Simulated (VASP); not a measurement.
# Ge3Pd (Pm-3m) in VASP: settings compared, part 2 of 2

VASP 6.6.1. Earlier steps stand in the parts before.

**3. Single point, PBEsol, non-collinear spin, zero start, spin-orbit coupling**

This run uses another cell than the first one, of 17.77 Å³/atom.

Input file INCAR:

```
SYSTEM = Ge3Pd
ALGO = Normal
EDIFF = 1E-6
ENCUT = 520
GGA = PS
GGA_COMPAT = .False.
ISIF = 2
ISMEAR = -1
LASPH = .True.
LCHARG = .True.
LMAXMIX = 4
LNONCOLLINEAR = .True.
LORBIT = 11
LORBMOM = .True.
LREAL = .False.
LSORBIT = .True.
LVHAR = .True.
LWAVE = .False.
MAGMOM = 0 0 0 0 0 0 0 0 0 0 0 0
NBANDS = 66
NELM = 150
PREC = Accurate
SIGMA = 0.05
```

Input file KPOINTS:

```
k-points
0
Gamma
  7 7 7
  0 0 0
```

Input file POSCAR:

```
Ge3Pd
1.0
    4.1420230000      0.0000000000      0.0000000000
    0.0000000000      4.1420230000      0.0000000000
    0.0000000000      0.0000000000      4.1420230000
Pd Ge
1 3
Direct
    0.0000000000      0.0000000000      0.0000000000
    0.5000000000      0.5000000000      0.0000000000
    0.5000000000      0.0000000000      0.5000000000
    0.0000000000      0.5000000000      0.5000000000
```

Potentials or basis: VASP PAW PBE potentials, release 64 (Pd, Ge_d).

The run is started by

```bash
cat potpaw_PBE.64/Pd/POTCAR potpaw_PBE.64/Ge_d/POTCAR > POTCAR
mpirun -np 1 vasp_ncl > vasp.out
```

OUTCAR:

```text
SYSTEM = Ge3Pd
   EDIFF = 1E-6
   ENCUT = 520
   GGA = PS
   ISIF = 2
   ISMEAR = -1
   LASPH = .True.
   LNONCOLLINEAR = .True.
   LORBIT = 11
   LREAL = .False.
   LSORBIT = .True.
   NELM = 150
   PREC = Accurate

 ion  position               nearest neighbor table
   1  0.000  0.000  0.000-   2 2.93   3 2.93   4 2.93   3 2.93   4 2.93   2 2.93   4 2.93   4 2.93
                             2 2.93   3 2.93   3 2.93   2 2.93
   2  0.500  0.500  0.000-   1 2.93   1 2.93   1 2.93   1 2.93
   3  0.500  0.000  0.500-   1 2.93   1 2.93   1 2.93   1 2.93
   4  0.000  0.500  0.500-   1 2.93   1 2.93   1 2.93   1 2.93

  LATTYP: Found a simple cubic cell.
[... 1690 lines left out ...]
     0.0000000     0.0000000     0.0000000     0.0000000     0.0000000     0.0000000     0.0000000
     0.0000000     0.0000000     0.0000000     0.0000000     0.0000000     0.0000000     0.0000000
     0.0000000     0.0000000     0.0000000     0.0000000     0.0000000     0.0000000     0.0000000
     0.0000000     0.0000000     0.0000000     0.0000000     0.0000000     0.0000000     0.0000000

 total charge

# of ion       s       p       d       tot
------------------------------------------
    1        0.388   0.330   8.603   9.321
    2        1.259   0.900  10.028  12.187
    3        1.259   0.900  10.028  12.187
    4        1.259   0.900  10.028  12.187
--------------------------------------------------
tot          4.165   3.030  38.688  45.883

 magnetization (x)

# of ion       s       p       d       tot
------------------------------------------
    1        0.000  -0.000   0.000  -0.000
    2        0.000   0.000   0.000   0.000
    3        0.000  -0.000  -0.000  -0.000
    4        0.000  -0.000  -0.000  -0.000
--------------------------------------------------
tot          0.000  -0.000  -0.000  -0.000

 magnetization (y)

# of ion       s       p       d       tot
------------------------------------------
    1        0.000   0.000   0.000   0.000
    2        0.000   0.000   0.000   0.000
    3        0.000  -0.000  -0.000  -0.000
    4        0.000   0.000   0.000   0.000
--------------------------------------------------
tot          0.000   0.000   0.000   0.000

 magnetization (z)

# of ion       s       p       d       tot
------------------------------------------
    1        0.000  -0.000   0.000   0.000
    2        0.000  -0.000  -0.000  -0.000
    3        0.000   0.000  -0.000   0.000
    4        0.000  -0.000  -0.000  -0.000
--------------------------------------------------
tot          0.000  -0.000   0.000   0.000
```

OSZICAR:

```text
N       E                     dE             d eps       ncg     rms          rms(c)
DAV:   1     0.621102376793E+03    0.62110E+03   -0.22069E+04  3508   0.431E+03
DAV:   2     0.105607476467E+03   -0.51549E+03   -0.49480E+03  2640   0.110E+03
DAV:   3    -0.999580132182E+01   -0.11560E+03   -0.11171E+03  2676   0.258E+02
DAV:   4    -0.204723975896E+02   -0.10477E+02   -0.10126E+02  3096   0.846E+01
DAV:   5    -0.208468302405E+02   -0.37443E+00   -0.37157E+00  2916   0.171E+01    0.551E+00
DAV:   6    -0.207320393608E+02    0.11479E+00   -0.12415E+00  3098   0.827E+00    0.350E+00
DAV:   7    -0.206441802482E+02    0.87859E-01   -0.24196E-01  2926   0.444E+00    0.190E+00
DAV:   8    -0.206309027036E+02    0.13278E-01   -0.64241E-02  3146   0.169E+00    0.398E-01
DAV:   9    -0.206290374537E+02    0.18652E-02   -0.66405E-03  2960   0.893E-01    0.177E-01
DAV:  10    -0.206288664606E+02    0.17099E-03   -0.19979E-03  3396   0.560E-01    0.963E-02
DAV:  11    -0.206288247302E+02    0.41730E-04   -0.43121E-04  2778   0.159E-01    0.254E-02
DAV:  12    -0.206288285810E+02   -0.38509E-05   -0.35364E-05  2886   0.618E-02    0.923E-03
DAV:  13    -0.206288269991E+02    0.15820E-05   -0.43190E-06  2302   0.196E-02    0.266E-03
DAV:  14    -0.206288272677E+02   -0.26865E-06   -0.11009E-06  1738   0.109E-02
   1 F= -.20628827E+02 E0= -.20620061E+02  d E =-.175334E-01  mag=    -0.0000    -0.0000    -0.0000
```

It took 3.7 min on 1 thread of Intel Xeon 8481C, shared host; peak memory 0.38 GiB.

Results:

```yaml
Free_energy: -20.6288 eV
Pressure: -4.7 GPa
Net_moment: 0.00 μB per cell
Valence_electrons_inside_the_program's_atomic_spheres: Pd 9.32; Ge 12.19
```

Moments on the atoms (μB; x, y, z):
```
Pd  0.00 0.00 0.00
Ge  0.00 0.00 0.00
Ge  0.00 0.00 0.00
Ge  0.00 0.00 0.00
```

Caveat: the cell stands under tension; the PAW data sets were made with another functional, which shifts forces and pressure a little.
